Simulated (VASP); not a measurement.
A run of VASP 6.6.1:

The input INCAR:

```
SYSTEM = MgO
ALGO = Normal
DIPOL = 0.5 0.5 0.500
EDIFF = 1E-6
ENCUT = 520
GGA = CA
GGA_COMPAT = .FALSE.
IDIPOL = 3
ISIF = 2
ISMEAR = 0
LASPH = .TRUE.
LCHARG = .FALSE.
LDIPOL = .TRUE.
LREAL = .FALSE.
LWAVE = .FALSE.
NBANDS = 11
NELM = 120
NELMDL = -8
PREC = Accurate
SIGMA = 0.02
```

Contents of KPOINTS:

```
k-points
0
G
  9 9 1
  0 0 0
```

The input POSCAR:

```
MgO
1.0
    3.3750000000      0.0000000000      0.0000000000
   -1.6875000000      2.9228357378      0.0000000000
    0.0000000000      0.0000000000     28.0000000000
Mg O
1 1
Direct
    0.3333333333      0.6666666667      0.5153035714
    0.6666666667      0.3333333333      0.4846964286
```

Potentials or basis: VASP PAW LDA potentials, release 64 (Mg, O).

Launch:

```bash
$ cat potpaw_LDA.64/Mg/POTCAR potpaw_LDA.64/O/POTCAR > POTCAR
$ mpirun -np 1 vasp_std > vasp.out
```

Hardware: 1 thread of Intel(R) Xeon(R) 6975P-C (Granite Rapids) (shared host).

Problem. Estimate the wall time of this run.

Solution. It took 42 s on 1 thread of Intel(R) Xeon(R) 6975P-C (Granite Rapids), on a shared host, peak memory 0.32 GiB. Counts: scf iterations 27, k points 12.
